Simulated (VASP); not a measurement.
# Ti3Al5 (P4/mmm) in VASP: further runs

Runs on Ti3Al5. Level: PBEsol. Tasks: single point, relaxation of cell and atoms.

All numbers are computed with VASP 6.6.1; they aren't measurements. Logs are shortened: lines on timing, memory, paths and dates and some standing lists are left out, and cuts for length are marked.

### 1 The cell of the first run

Symmetry: P4/mmm, No. 123, tetragonal system. The conventional cell has a = 3.883 Å, b = 3.883 Å, c = 8.297 Å, α = 90.00°, β = 90.00°, γ = 90.00°. Ti (site symmetry 4/mmm) has 4 Ti at 2.75 Å and 8 Al at 2.83 Å within 3.6 Å. Within 3.6 Å of Ti (site symmetry 4/mmm) lie 12 Al at 2.75 to 2.86 Å. Within 3.6 Å of Ti (site symmetry 4/mmm) lie 4 Ti at 2.75 Å and 8 Al at 2.83 Å. Al (site symmetry 2mm) has 6 Al at 2.75 to 2.86 Å and 6 Ti at 2.83 to 2.86 Å within 3.6 Å. Al (site symmetry 4/mmm) has 4 Ti at 2.75 Å and 8 Al at 2.86 Å within 3.6 Å.

### 2 Single point, PBEsol

Input file INCAR:

```
SYSTEM = Ti3Al5
PREC     = Accurate       ! precision mode
ENCUT    = 520            ! plane-wave cutoff, eV
EDIFF    = 1E-7           ! SCF threshold, eV
ISMEAR   = 0              ! smearing method
SIGMA    = 0.1            ! smearing width, eV
LREAL    = .False.        ! projectors in reciprocal space
LASPH    = .True.         ! aspherical terms in the spheres
NELM     = 80             ! most SCF steps
ALGO     = Fast           ! electronic algorithm
ISIF     = 2              ! what is computed and relaxed
LWAVE    = .False.        ! write WAVECAR
LCHARG   = .False.        ! write CHGCAR
GGA      = PS             ! functional
NBANDS   = 36             ! bands
```

Input file KPOINTS:

```
regular mesh
0
Gamma
  10 10 4
  0 0 0
```

Input file POSCAR:

```
Ti3Al5
1.0
    3.8832951192      0.0000000000      0.0000000000
    0.0000000000      3.8832951192      0.0000000000
    0.0000000000      0.0000000000      8.2968849572
Ti Al
3 5
Direct
    0.0000000000      0.0000000000      0.5000000000
    0.5000000000      0.5000000000      0.0000000000
    0.5000000000      0.5000000000      0.5000000000
    0.0000000000      0.5000000000      0.2523516169
    0.0000000000      0.5000000000      0.7476483831
    0.5000000000      0.0000000000      0.2523516169
    0.5000000000      0.0000000000      0.7476483831
    0.0000000000      0.0000000000      0.0000000000
```

Potentials or basis: VASP PAW PBE potentials, release 64 (Ti_sv, Al).

Command:

```console
$ cat potpaw_PBE.64/Ti_sv/POTCAR potpaw_PBE.64/Al/POTCAR > POTCAR
$ mpirun -np 1 vasp_std > vasp.out
```

OUTCAR:

```text
SYSTEM = Ti3Al5
   PREC = Accurate
   ENCUT = 520
   EDIFF = 1E-7
   ISMEAR = 0
   LREAL = .False.
   LASPH = .True.
   NELM = 80
   ISIF = 2
   GGA = PS

 ion  position               nearest neighbor table
   1  0.000  0.000  0.500-   3 2.75   3 2.75   3 2.75   3 2.75   7 2.83   4 2.83   4 2.83   5 2.83
                             5 2.83   6 2.83   7 2.83   6 2.83
   2  0.500  0.500  0.000-   8 2.75   8 2.75   8 2.75   8 2.75   4 2.86   6 2.86   7 2.86   5 2.86
                             4 2.86   5 2.86   6 2.86   7 2.86
   3  0.500  0.500  0.500-   1 2.75   1 2.75   1 2.75   1 2.75   7 2.83   4 2.83   6 2.83   7 2.83
                             5 2.83   4 2.83   5 2.83   6 2.83
   4  0.000  0.500  0.252-   6 2.75   6 2.75   6 2.75   6 2.75   3 2.83   3 2.83   1 2.83   1 2.83
                             2 2.86   2 2.86   8 2.86   8 2.86
   5  0.000  0.500  0.748-   7 2.75   7 2.75   7 2.75   7 2.75   3 2.83   3 2.83   1 2.83   1 2.83
                             2 2.86   2 2.86   8 2.86   8 2.86
   6  0.500  0.000  0.252-   4 2.75   4 2.75   4 2.75   4 2.75   3 2.83   1 2.83   1 2.83   3 2.83
                             2 2.86   2 2.86   8 2.86   8 2.86
   7  0.500  0.000  0.748-   5 2.75   5 2.75   5 2.75   5 2.75   3 2.83   1 2.83   1 2.83   3 2.83
                             2 2.86   2 2.86   8 2.86   8 2.86
   8  0.000  0.000  0.000-   2 2.75   2 2.75   2 2.75   2 2.75   7 2.86   4 2.86   4 2.86   5 2.86
                             5 2.86   6 2.86   7 2.86   6 2.86

  LATTYP: Found a simple tetragonal cell.
 ALAT       =     3.8832951192
 C/A-ratio  =     2.1365579238

  Lattice vectors:

 A1 = (   3.8832951192,   0.0000000000,   0.0000000000)
 A2 = (   0.0000000000,   3.8832951192,   0.0000000000)
 A3 = (   0.0000000000,   0.0000000000,   8.2968849572)

Analysis of symmetry for initial positions (statically):
=====================================================================
 Subroutine PRICEL returns:
 Original cell was already a primitive cell.

 Routine SETGRP: Setting up the symmetry group for a
 simple tetragonal supercell.

 Subroutine GETGRP returns: Found 16 space group operations
 (whereof 16 operations were pure point group operations)
 out of a pool of 16 trial point group operations.

The static configuration has the point symmetry D_4h.

Analysis of symmetry for dynamics (positions and initial velocities):
=====================================================================
 Subroutine PRICEL returns:
 Original cell was already a primitive cell.

 Routine SETGRP: Setting up the symmetry group for a
 simple tetragonal supercell.

[... 124 lines left out ...]
   POTIM  = 0.5000    time-step for ionic-motion
   TEBEG  =    0.0;   TEEND  =   0.0 temperature during run
   PSTRESS=    0.0 pullay stress
   NELECT =      51.0000    total number of electrons
   NUPDOWN=      -1.0000    fix difference up-down
   EMIN   =  10.00;   EMAX   =-10.00  energy-range for DOS
   EFERMI =   0.00;   METHOD = LEGACY
   ISMEAR =     0;   SIGMA  =   0.10  broadening in eV -4-tet -1-fermi 0-gaus
   EFERMI_NEDOS =   21; number of points for ismear=-14 and -15
   IALGO  =     68    algorithm
   IMIX   =      4    mixing-type and parameters
     AMIX     =   0.40;   BMIX     =  1.00
     AMIX_MAG =   1.60;   BMIX_MAG =  1.00
  volume/ion in A,a.u.               =      15.64       105.54
  Fermi-wavevector in a.u.,A,eV,Ry     =   1.213835  2.293815 20.046757  1.473395
  Thomas-Fermi vector in A             =   2.349274
   LORBIT       =      0    0 simple, 1 ext, 2 COOP (PROOUT), +10 PAW based schemes
   GGA     = PS    functional components
   LHFCALC =     F    Hartree Fock is set to
   AEXX    =    0.0000 exact exchange contribution
   IVDW    =     0    specifies the selected vdW correction
   LEPSILON=     F    determine dielectric tensor
   LRPA    =     F    only Hartree local field effects (RPA)
 non-spin polarized calculation
 RMM-DIIS sequential band-by-band and
 Gauss-broadening in eV      SIGMA  =   0.10
  energy-cutoff  :      520.00
  volume of cell :      125.12
 maximum number of plane-waves:      3396
 NGX is ok and might be reduce to    30

 number of electron      50.9999998 magnetization

 Free energy of the ion-electron system (eV)
  ---------------------------------------------------
  ext. energy  EPLUGINS =         0.00000000
  ---------------------------------------------------
  free energy    TOTEN  =       -48.71655971 eV

  energy without entropy =      -48.69005153  energy(sigma->0) =      -48.70330562

 E-fermi :   8.5450     XC(G=0): -11.0855

 val. band max:        8.5419525223   @ k =   0.2000   0.2000   0.5000
 cond. band min:       8.5461313047   @ k =   0.4000   0.0000   0.5000
 fundamental gap:      0.0041787824
 Fermi energy:         8.5450378962

 k-point     1 :       0.0000    0.0000    0.0000
  band No.  band energies     occupation
      1     -47.9170      2.00000
      2     -47.7804      2.00000
      3     -47.4373      2.00000
      4     -24.3147      2.00000
      5     -24.3140      2.00000
      6     -24.3140      2.00000
[... 925 lines left out ...]
     35      11.7893      0.00000
     36      11.8560      0.00000

 [... further k-points ...]

------------------------ aborting loop because EDIFF is reached ----------------------------------------

  FORCE on cell =-STRESS in cart. coord.  units (eV):
  Direction    XX          YY          ZZ          XY          YZ          ZX
  --------------------------------------------------------------------------------------
  -------------------------------------------------------------------------------------
  Total        0.0290633      0.0290633      0.0322667      0.0000000      0.0000000      0.0000000
  in kB        0.3721691      0.3721691      0.4131898      0.0000000      0.0000000      0.0000000
  external PRESSURE =       0.3858426 kB  Pullay stress =       0.0000000 kB

 VOLUME and BASIS-vectors are now :
 -----------------------------------------------------------------------------
  energy-cutoff  :      520.00
  volume of cell :      125.12
      direct lattice vectors                 reciprocal lattice vectors
     3.883295119  0.000000000  0.000000000     0.257513264  0.000000000  0.000000000
     0.000000000  3.883295119  0.000000000     0.000000000  0.257513264  0.000000000
     0.000000000  0.000000000  8.296884957     0.000000000  0.000000000  0.120527162

 POSITION                                       TOTAL-FORCE (eV/Angst)
 -----------------------------------------------------------------------------------
      0.00000      0.00000      4.14844        -0.000000     -0.000000      0.000000
      1.94165      1.94165      0.00000        -0.000000     -0.000000      0.000000
      1.94165      1.94165      4.14844        -0.000000     -0.000000      0.000000
      0.00000      1.94165      2.09373        -0.000000      0.000000      0.001801
      0.00000      1.94165      6.20315         0.000000      0.000000     -0.001801
      1.94165      0.00000      2.09373        -0.000000      0.000000      0.001801
      1.94165      0.00000      6.20315         0.000000     -0.000000     -0.001801
      0.00000      0.00000      0.00000        -0.000000     -0.000000      0.000000
 -----------------------------------------------------------------------------------
    total drift:                                0.000000      0.000000      0.000000

  FREE ENERGIE OF THE ION-ELECTRON SYSTEM (eV)
  ---------------------------------------------------
  free  energy   TOTEN  =       -48.7165597060 eV

  energy  without entropy=      -48.6900515322  energy(sigma->0) =      -48.70330562
```

stdout:

```text
POSCAR found type information on POSCAR TiAl
[... 53 lines left out ...]
 num prob  num prob  num prob  num prob  num prob  num prob  num prob  num prob  num prob  num prob  num prob  num prob  num prob  num prob  num prob  num prob  num prob  num prob  num prob  num prob  num prob  num prob  num prob  num prob  num prob  num prob  num prob  num prob  num prob  num prob  num prob  num prob  num prob  num prob  num prob  num prob  num prob  num prob  num prob  num prob  num prob  num prob  num prob  num p
```

Run time: 16 min. Hardware: 1 thread of Intel Xeon Platinum 8259CL at 2.50GHz (Skylake/Cascade Lake), shared host; peak memory 0.37 GiB.

Results:

```yaml
Free_energy: -48.7166 eV
Pressure: 0.0 GPa
Band_gap_on_the_k_mesh: zero (an odd number of electrons rules out a gap without spin polarisation)
```

Caveat: the PAW data sets were made with another functional, which shifts forces and pressure a little.

[end of part 1 of 2]
